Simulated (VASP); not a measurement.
# Cu in VASP: single point with PBE+U

Aim: the single point of Cu with PBE+U.

All numbers are computed with VASP 6.6.1; they aren't measurements. Logs are shortened: lines on timing, memory, paths and dates and some standing lists are left out, and cuts for length are marked.

### 1 The cell of the first run

The cell holds a slab with vacuum, 4 atoms: a = 2.567 Å, b = 2.567 Å, c = 19.287 Å, α = 90.00°, β = 90.00°, γ = 120.00°.

### 2 Single point, PBE+U

Contents of INCAR:

```
SYSTEM = Cu
ALGO     = Normal         ! electronic algorithm
EDIFF    = 1E-6           ! SCF threshold, eV
ENCUT    = 520            ! plane-wave cutoff, eV
GGA      = PE             ! functional
GGA_COMPAT= .False.      
ISIF     = 2              ! what is computed and relaxed
ISMEAR   = -1             ! smearing method
LASPH    = .True.         ! aspherical terms in the spheres
LCHARG   = .True.         ! write CHGCAR
LDAU     = .True.         ! DFT+U
LDAUJ    = 0            
LDAUL    = 2              ! shell
LDAUPRINT= 1            
LDAUTYPE = 2            
LDAUU    = 3              ! U, eV
LELF     = .True.         ! ELF
LMAXMIX  = 4              ! l up to which the mixer works
LREAL    = .False.        ! projectors in reciprocal space
LVHAR    = .True.       
LWAVE    = .False.        ! write WAVECAR
NBANDS   = 30             ! bands
NELM     = 200            ! most SCF steps
NELMDL   = -8           
PREC     = Accurate       ! precision mode
SIGMA    = 0.1            ! smearing width, eV
```

Contents of KPOINTS:

```
k-points
0
Gamma
  8 8 1
  0 0 0
```

Contents of POSCAR:

```
Cu
1.0
    2.5667980000      0.0000000000      0.0000000000
   -1.2833990000      2.2229120000      0.0000000000
    0.0000000000      0.0000000000     19.2873440000
Cu
4
Direct
    0.0000000000      0.0000000000      0.3380400000
    0.3333330000      0.6666670000      0.4468300000
    0.6666670000      0.3333330000      0.5543830000
    0.0000000000      0.0000000000      0.6623790000
```

Potentials or basis: VASP PAW PBE potentials, release 64 (Cu).

Launch:

```bash
cat potpaw_PBE.64/Cu/POTCAR > POTCAR
mpirun -np 1 vasp_std > vasp.out
```

OUTCAR:

```text
SYSTEM = Cu
   EDIFF = 1E-6
   ENCUT = 520
   GGA = PE
   ISIF = 2
   ISMEAR = -1
   LASPH = .True.
   LREAL = .False.
   NELM = 200
   NELMDL = -8
   PREC = Accurate

 ion  position               nearest neighbor table
   1  0.000  0.000  0.338-   2 2.57   2 2.57   2 2.57
   2  0.333  0.667  0.447-   3 2.55   3 2.55   3 2.55   1 2.57   1 2.57   1 2.57
   3  0.667  0.333  0.554-   2 2.55   2 2.55   2 2.55   4 2.56   4 2.56   4 2.56
   4  0.000  0.000  0.662-   3 2.56   3 2.56   3 2.56

  LATTYP: Found a hexagonal cell.
 ALAT       =     2.5667980000
 C/A-ratio  =     7.5141651193

  Lattice vectors:

 A1 = (   2.5667980000,   0.0000000000,   0.0000000000)
 A2 = (  -1.2833990000,   2.2229120000,   0.0000000000)
 A3 = (   0.0000000000,   0.0000000000,  19.2873440000)

Analysis of symmetry for initial positions (statically):
=====================================================================
 Subroutine PRICEL returns:
 Original cell was already a primitive cell.

 Routine SETGRP: Setting up the symmetry group for a
 hexagonal supercell.

 Subroutine GETGRP returns: Found  6 space group operations
 (whereof  6 operations were pure point group operations)
 out of a pool of 24 trial point group operations.

The static configuration has the point symmetry C_3v.

Analysis of symmetry for dynamics (positions and initial velocities):
=====================================================================
 Subroutine PRICEL returns:
 Original cell was already a primitive cell.

 Routine SETGRP: Setting up the symmetry group for a
 hexagonal supercell.

 Subroutine GETGRP returns: Found  6 space group operations
 (whereof  6 operations were pure point group operations)
 out of a pool of 24 trial point group operations.

The dynamic configuration has the point symmetry C_3v.

 Subroutine INISYM returns: Found  6 space group operations
 (whereof  6 operations are pure point group operations),
 and found     1 'primitive' translations
[... 114 lines left out ...]
   LHFCALC =     F    Hartree Fock is set to
   AEXX    =    0.0000 exact exchange contribution
   IVDW    =     0    specifies the selected vdW correction
   LEPSILON=     F    determine dielectric tensor
   LRPA    =     F    only Hartree local field effects (RPA)
 non-spin polarized calculation
  energy-cutoff  :      520.00
  volume of cell :      110.05
 maximum number of plane-waves:      2988
 NGX is ok and might be reduce to    20

atom =   1  type =  1  l = 2

 onsite density matrix

spin component  1
[... 116 lines left out ...]
  o =  0.9234  v =  0.0000  0.2677 -0.0000 -0.0000 -0.9635  0.0000  0.0000  0.0000  0.0000  0.0000      0.0000  0.0000  0.0000  0.0000  0.0000  0.0000  0.0000  0.0000  0.0000  0.0000
  o =  0.9234  v =  0.0000  0.0000  0.0000  0.0000  0.0000  0.0000  0.2677 -0.0000 -0.0000 -0.9635      0.0000  0.0000  0.0000  0.0000  0.0000  0.0000  0.0000  0.0000  0.0000  0.0000
  o =  0.9234  v =  0.9635 -0.0000  0.0000 -0.2677  0.0000  0.0000  0.0000  0.0000  0.0000  0.0000      0.0000  0.0000  0.0000  0.0000  0.0000  0.0000  0.0000  0.0000  0.0000  0.0000
  o =  0.9234  v =  0.0000  0.0000  0.0000  0.0000  0.0000  0.9635 -0.0000  0.0000 -0.2677  0.0000      0.0000  0.0000  0.0000  0.0000  0.0000  0.0000  0.0000  0.0000  0.0000  0.0000
  o =  0.9365  v =  0.0000  0.0000  1.0000  0.0000  0.0000  0.0000  0.0000  0.0000  0.0000  0.0000      0.0000  0.0000  0.0000  0.0000  0.0000  0.0000  0.0000  0.0000  0.0000  0.0000
  o =  0.9365  v =  0.0000  0.0000  0.0000  0.0000  0.0000  0.0000  0.0000  1.0000  0.0000  0.0000      0.0000  0.0000  0.0000  0.0000  0.0000  0.0000  0.0000  0.0000  0.0000  0.0000
  o =  0.9375  v =  0.0000  0.0000  0.0000  0.0000  0.0000 -0.0000  0.9635 -0.0000 -0.0000  0.2677      0.0000  0.0000  0.0000  0.0000  0.0000  0.0000  0.0000  0.0000  0.0000  0.0000
  o =  0.9375  v = -0.0000  0.9635 -0.0000 -0.0000  0.2677  0.0000  0.0000  0.0000  0.0000  0.0000      0.0000  0.0000  0.0000  0.0000  0.0000  0.0000  0.0000  0.0000  0.0000  0.0000
  o =  0.9375  v =  0.0000  0.0000  0.0000  0.0000  0.0000  0.2677  0.0000 -0.0000  0.9635  0.0000      0.0000  0.0000  0.0000  0.0000  0.0000  0.0000  0.0000  0.0000  0.0000  0.0000
  o =  0.9375  v =  0.2677  0.0000 -0.0000  0.9635  0.0000  0.0000  0.0000  0.0000  0.0000  0.0000      0.0000  0.0000  0.0000  0.0000  0.0000  0.0000  0.0000  0.0000  0.0000  0.0000

 number of electron      43.9999995 magnetization

 Free energy of the ion-electron system (eV)
  ---------------------------------------------------
  ext. energy  EPLUGINS =         0.00000000
  ---------------------------------------------------
  free energy    TOTEN  =        -9.81270089 eV

  energy without entropy =       -9.76042774  energy(sigma->0) =       -9.78656432

 E-fermi :   0.5049     XC(G=0):  -6.3916

 val. band max:        0.3376921230   @ k =   0.3750   0.1250   0.0000
 cond. band min:       0.5272557441   @ k =   0.5000   0.0000   0.0000
 fundamental gap:      0.1895636211
 Fermi energy:         0.5049382096

 k-point     1 :       0.0000    0.0000    0.0000
  band No.  band energies     occupation
      1      -7.9386      2.00000
      2      -6.7296      2.00000
      3      -5.2656      2.00000
      4      -4.7418      2.00000
      5      -2.9486      2.00000
      6      -2.9116      2.00000
[... 319 lines left out ...]
     29       8.6017      0.00000
     30       9.0624      0.00000

------------------------ aborting loop because EDIFF is reached ----------------------------------------

  FORCE on cell =-STRESS in cart. coord.  units (eV):
  Direction    XX          YY          ZZ          XY          YZ          ZX
  --------------------------------------------------------------------------------------
  -------------------------------------------------------------------------------------
  Total       -0.8784749     -0.8784747     -0.4492965      0.0000000      0.0000000      0.0000000
  in kB      -12.7894994    -12.7894962     -6.5411971      0.0000000      0.0000000      0.0000000
  external PRESSURE =     -10.7067309 kB  Pullay stress =       0.0000000 kB

 VOLUME and BASIS-vectors are now :
 -----------------------------------------------------------------------------
  energy-cutoff  :      520.00
  volume of cell :      110.05
      direct lattice vectors                 reciprocal lattice vectors
     2.566798000  0.000000000  0.000000000     0.389590455  0.224930182  0.000000000
    -1.283399000  2.222912000  0.000000000     0.000000000  0.449860363  0.000000000
     0.000000000  0.000000000 19.287344000     0.000000000  0.000000000  0.051847471

 POSITION                                       TOTAL-FORCE (eV/Angst)
 -----------------------------------------------------------------------------------
      0.00000      0.00000      6.51989        -0.000000      0.000000      0.075304
     -0.00000      1.48194      8.61816        -0.000000      0.000000      0.026366
      1.28340      0.74097     10.69258         0.000000     -0.000000     -0.069774
      0.00000      0.00000     12.77553        -0.000000      0.000000     -0.031896
 -----------------------------------------------------------------------------------
    total drift:                                0.000000      0.000000      0.000241

  FREE ENERGIE OF THE ION-ELECTRON SYSTEM (eV)
  ---------------------------------------------------
  free  energy   TOTEN  =        -9.8127008947 eV

  energy  without entropy=       -9.7604277405  energy(sigma->0) =       -9.78656432
```

Run time: 50 s. Hardware: 1 thread of Intel Xeon 8481C, shared host; peak memory 0.22 GiB.

What came out:

```
Free energy            : -9.8127 eV
Largest force          : 0.075 eV/Å
Band gap on the k mesh : zero (bands 22 and 23 overlap by 4.82 eV)
```

Forces in eV/Å, atoms in the order of the input:
```
Cu   0.000  0.000  0.075
Cu   0.000  0.000  0.026
Cu   0.000  0.000 -0.070
Cu   0.000  0.000 -0.032
```

Eigenvalues of the final occupation matrices:
| site | spin | trace | eigenvalues |
| --- | --- | --- | --- |
| site 1 d | 1 | 4.66 | 0.92 0.92 0.94 0.94 0.94 |
| site 1 d | 2 | 4.66 | 0.92 0.92 0.94 0.94 0.94 |
| site 2 d | 1 | 4.65 | 0.92 0.93 0.93 0.94 0.94 |
| site 2 d | 2 | 4.65 | 0.92 0.93 0.93 0.94 0.94 |
| site 3 d | 1 | 4.65 | 0.92 0.93 0.93 0.94 0.94 |
| site 3 d | 2 | 4.65 | 0.92 0.93 0.93 0.94 0.94 |
| site 4 d | 1 | 4.66 | 0.92 0.92 0.94 0.94 0.94 |
| site 4 d | 2 | 4.66 | 0.92 0.92 0.94 0.94 0.94 |

Caveat: there is no dipole correction, which matters where the two faces differ; U without spin polarisation on a metal has little footing; the U is typed as a test and isn't derived for this compound.

The gap in the log of VASP goes by the Fermi energy; the results here count the filled bands.